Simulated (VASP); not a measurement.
# BN (P6_3/mmc) in VASP: a series of runs, part 2 of 2

VASP 6.6.1.

**5. Single point, r2SCAN (in-plane strain -0.005, then relaxed in part)**

Contents of POSCAR:

```
BN
1.0
    2.4884354741      0.0000000000      0.0000000000
   -1.2442177370      2.1550483362      0.0000000000
    0.0000000000      0.0000000000      6.8927357211
B N
2 2
Direct
    0.3333333333      0.6666666667      0.2500000000
    0.6666666667      0.3333333333      0.7500000000
    0.3333333333      0.6666666667      0.7500000000
    0.6666666667      0.3333333333      0.2500000000
```

Contents of INCAR.step1:

```
SYSTEM = BN
ALGO     = Normal         ! electronic algorithm
EDIFF    = 1E-5           ! SCF threshold, eV
ENCUT    = 660            ! plane-wave cutoff, eV
GGA      = PE             ! functional
GGA_COMPAT= .False.      
ISMEAR   = 0              ! smearing method
LASPH    = .True.         ! aspherical terms in the spheres
LCHARG   = .False.        ! write CHGCAR
LREAL    = .False.        ! projectors in reciprocal space
LWAVE    = .True.         ! write WAVECAR
NBANDS   = 16             ! bands
NELM     = 120            ! most SCF steps
PREC     = Accurate       ! precision mode
SIGMA    = 0.01           ! smearing width, eV
```

Contents of INCAR.step2:

```
SYSTEM = BN
ALGO     = Normal         ! electronic algorithm
EDIFF    = 1E-6           ! SCF threshold, eV
ENCUT    = 660            ! plane-wave cutoff, eV
GGA_COMPAT= .False.      
ISIF     = 2              ! what is computed and relaxed
ISMEAR   = 0              ! smearing method
ISTART   = 1            
LASPH    = .True.         ! aspherical terms in the spheres
LCHARG   = .False.        ! write CHGCAR
LMIXTAU  = .True.       
LREAL    = .False.        ! projectors in reciprocal space
LWAVE    = .False.        ! write WAVECAR
METAGGA  = R2SCAN         ! meta-GGA
NBANDS   = 16             ! bands
NELM     = 120            ! most SCF steps
PREC     = Accurate       ! precision mode
SIGMA    = 0.01           ! smearing width, eV
```

Contents of KPOINTS:

```
k-points
0
Gamma
  10 10 4
  0 0 0
```

On the command line:

```bash
$ cat potpaw_PBE.64/B/POTCAR potpaw_PBE.64/N/POTCAR > POTCAR
$ cp INCAR.step1 INCAR
$ mpirun -np 1 vasp_std > vasp.out
$ cp INCAR.step2 INCAR
$ mpirun -np 1 vasp_std > vasp.out
```

Run time: 2 min. Hardware: 1 thread of Intel Xeon 8481C, shared host; peak memory 0.19 GiB.

The run converged. Its results:

```yaml
Free_energy: -38.5927 eV
Pressure: 4.1 GPa
Band_gap_on_the_k_mesh: 4.94 eV (least direct gap 5.46 eV)
```

Stress tensor (GPa, compression positive):
```
 6.19  0.00  0.00
 0.00  6.19  0.00
 0.00  0.00 -0.19
```

Levels at points of the mesh, in eV from the valence-band top:
| k point | band 5 | band 6 | band 7 | band 8 | band 9 | band 10 | band 11 | band 12 |
| --- | --- | --- | --- | --- | --- | --- | --- | --- |
| (0.00, 0.00, 0.00) | -1.35 | -1.35 | -1.32 | -1.32 | 5.36 | 10.59 | 12.46 | 12.46 |
| (0.50, 0.00, 0.00) | -4.33 | -4.28 | -1.37 | -0.55 | 4.94 | 6.20 | 10.34 | 10.89 |
| (0.00, 0.00, 0.50) | -1.33 | -1.33 | -1.33 | -1.33 | 7.66 | 7.66 | 12.51 | 12.51 |
| (0.50, 0.00, 0.50) | -4.31 | -4.31 | -0.95 | -0.95 | 5.38 | 5.38 | 10.79 | 10.79 |

Caveat: the cell differs from its parent crystal (in-plane strain -0.005, then relaxed in part); the stress differs along the axes, from -0 to 6 GPa; the PAW data sets were made with another functional, which shifts forces and pressure a little.

**6. Single point, r2SCAN (in-plane strain -0.02)**

Contents of POSCAR:

```
BN
1.0
    2.4509213715      0.0000000000      0.0000000000
   -1.2254606857      2.1225601704      0.0000000000
    0.0000000000      0.0000000000      6.9545847954
B N
2 2
Direct
    0.3333333333      0.6666666667      0.2500000000
    0.6666666667      0.3333333333      0.7500000000
    0.3333333333      0.6666666667      0.7500000000
    0.6666666667      0.3333333333      0.2500000000
```

Contents of INCAR.step1:

```
SYSTEM = BN
PREC = Accurate ; ENCUT = 660
ISMEAR = 0 ; SIGMA = 0.01
LREAL = .False. ; LASPH = .True.
NELM = 120 ; NBANDS = 16
GGA = PE ; ALGO = Normal
EDIFF = 1E-5 ; LWAVE = .True.
LCHARG = .False. ; GGA_COMPAT = .False.
```

Contents of INCAR.step2:

```
SYSTEM = BN
PREC = Accurate ; ENCUT = 660
EDIFF = 1E-6 ; ISMEAR = 0
SIGMA = 0.01 ; LREAL = .False.
LASPH = .True. ; NELM = 120
ALGO = Normal ; ISIF = 2
LWAVE = .False. ; LCHARG = .False.
METAGGA = R2SCAN ; LMIXTAU = .True.
NBANDS = 16 ; ISTART = 1
GGA_COMPAT = .False.
```

Contents of KPOINTS:

```
regular mesh
0
Gamma
  10 10 4
  0 0 0
```

Potentials or basis: VASP PAW PBE potentials, release 64 (B, N).

On the command line:

```bash
$ cat potpaw_PBE.64/B/POTCAR potpaw_PBE.64/N/POTCAR > POTCAR
$ cp INCAR.step1 INCAR
$ mpirun -np 1 vasp_std > vasp.out
$ cp INCAR.step2 INCAR
$ mpirun -np 1 vasp_std > vasp.out
```

Run time: 1.8 min. Hardware: 1 thread of Intel Xeon 8481C, shared host; peak memory 0.19 GiB.

Results (log left out):

```yaml
Free_energy: -38.4874 eV
Pressure: 16.0 GPa
Band_gap_on_the_k_mesh: 5.06 eV (least direct gap 5.61 eV)
```

Stress tensor (GPa, compression positive):
```
24.14  0.00  0.00
 0.00 24.14  0.00
 0.00  0.00 -0.36
```

Levels at points of the mesh, in eV from the valence-band top:
```tsv
k point	band 4	band 5	band 6	band 7	band 8	band 9	band 10	band 11	band 12	band 13
(0.00, 0.00, 0.00)	-4.81	-1.28	-1.28	-1.25	-1.25	5.29	10.54	12.87	12.87	12.96
(0.50, 0.00, 0.00)	-9.48	-4.39	-4.35	-1.36	-0.60	5.06	6.28	10.76	11.43	13.29
(0.00, 0.00, 0.50)	-5.75	-1.26	-1.26	-1.26	-1.26	7.56	7.56	12.91	12.91	12.91
(0.50, 0.00, 0.50)	-9.50	-4.37	-4.37	-0.97	-0.97	5.49	5.49	11.29	11.29	14.36
```

Caveat: the cell differs from its parent crystal (in-plane strain -0.02); the stress differs along the axes, from -0 to 24 GPa; the PAW data sets were made with another functional, which shifts forces and pressure a little.

**7. Single point, r2SCAN (in-plane strain +0.02)**

Contents of POSCAR:

```
BN
1.0
    2.5509589785      0.0000000000      0.0000000000
   -1.2754794892      2.2091952794      0.0000000000
    0.0000000000      0.0000000000      6.7896539307
B N
2 2
Direct
    0.3333333333      0.6666666667      0.2500000000
    0.6666666667      0.3333333333      0.7500000000
    0.3333333333      0.6666666667      0.7500000000
    0.6666666667      0.3333333333      0.2500000000
```

Contents of INCAR.step1:

```
ALGO = Normal
EDIFF = 1E-5
ENCUT = 660
GGA = PE
GGA_COMPAT = False
ISMEAR = 0
LASPH = True
LCHARG = False
LREAL = False
LWAVE = True
NBANDS = 16
NELM = 120
PREC = Accurate
SIGMA = 0.01
```

Contents of INCAR.step2:

```
ALGO = Normal
EDIFF = 1E-6
ENCUT = 660
GGA_COMPAT = False
ISIF = 2
ISMEAR = 0
ISTART = 1
LASPH = True
LCHARG = False
LMIXTAU = True
LREAL = False
LWAVE = False
METAGGA = R2SCAN
NBANDS = 16
NELM = 120
PREC = Accurate
SIGMA = 0.01
```

Contents of KPOINTS:

```
k-points
0
Gamma
  10 10 4
```

On the command line:

```bash
$ cat potpaw_PBE.64/B/POTCAR potpaw_PBE.64/N/POTCAR > POTCAR
$ cp INCAR.step1 INCAR
$ mpirun -np 1 vasp_std > vasp.out
$ cp INCAR.step2 INCAR
$ mpirun -np 1 vasp_std > vasp.out
```

Run time: 2.5 min. Hardware: 1 thread of Intel Xeon 8481C, shared host; peak memory 0.2 GiB.

Results (log left out):

```
Free energy            : -38.5135 eV
Pressure               : -12.7 GPa
Band gap on the k mesh : 4.76 eV (least direct gap 5.22 eV)
```

Stress tensor (GPa, compression positive):
```
-19.10   0.00   0.00
  0.00 -19.10   0.00
  0.00   0.00   0.10
```

Levels at points of the mesh, in eV from the valence-band top:
```tsv
k point	band 6	band 7	band 8	band 9	band 10	band 11
(0.00, 0.00, 0.00)	-1.45	-1.41	-1.41	5.44	10.57	11.80
(0.50, 0.00, 0.00)	-4.17	-1.38	-0.46	4.76	6.07	9.63
(0.00, 0.00, 0.50)	-1.43	-1.43	-1.43	7.74	7.74	11.86
(0.50, 0.00, 0.50)	-4.20	-0.90	-0.90	5.20	5.20	9.99
```

Caveat: the cell differs from its parent crystal (in-plane strain +0.02); the stress differs along the axes, from -19 to 0 GPa; the PAW data sets were made with another functional, which shifts forces and pressure a little. A k mesh can miss the band edges.

**8. The runs side by side**

```tsv
cell	gap on the mesh (eV)	pressure (GPa)
a = 2.526, b = 2.526, c = 6.878 Å, angles 90.0, 90.0, 120.0°, 4 atoms	4.85	-6.4
a = 2.488, b = 2.488, c = 6.893 Å, angles 90.0, 90.0, 120.0°, 4 atoms	4.94	4.1
a = 2.476, b = 2.476, c = 6.889 Å, angles 90.0, 90.0, 120.0°, 4 atoms	4.97	7.9
a = 2.451, b = 2.451, c = 6.955 Å, angles 90.0, 90.0, 120.0°, 4 atoms	5.06	16.0
a = 2.551, b = 2.551, c = 6.790 Å, angles 90.0, 90.0, 120.0°, 4 atoms	4.76	-12.7
```

Alike in all rows: task single point; level r2SCAN; potentials or basis VASP PAW PBE potentials, release 64 (B, N); no spin polarisation; k mesh 10 × 10 × 4; cutoff (eV) 660; smearing gaussian 0.01 eV.

Caveats: the PAW data sets were made with another functional, which shifts forces and pressure a little; the stress differs along the axes, from -10 to -0 GPa (at least some runs); the stress differs along the axes, from -0 to 6 GPa (at least some runs); the stress differs along the axes, from -0 to 12 GPa (at least some runs); the stress differs along the axes, from -0 to 24 GPa (at least some runs); the stress differs along the axes, from -19 to 0 GPa (at least some runs).

Absolute energies hang on the potentials; compare differences alone.
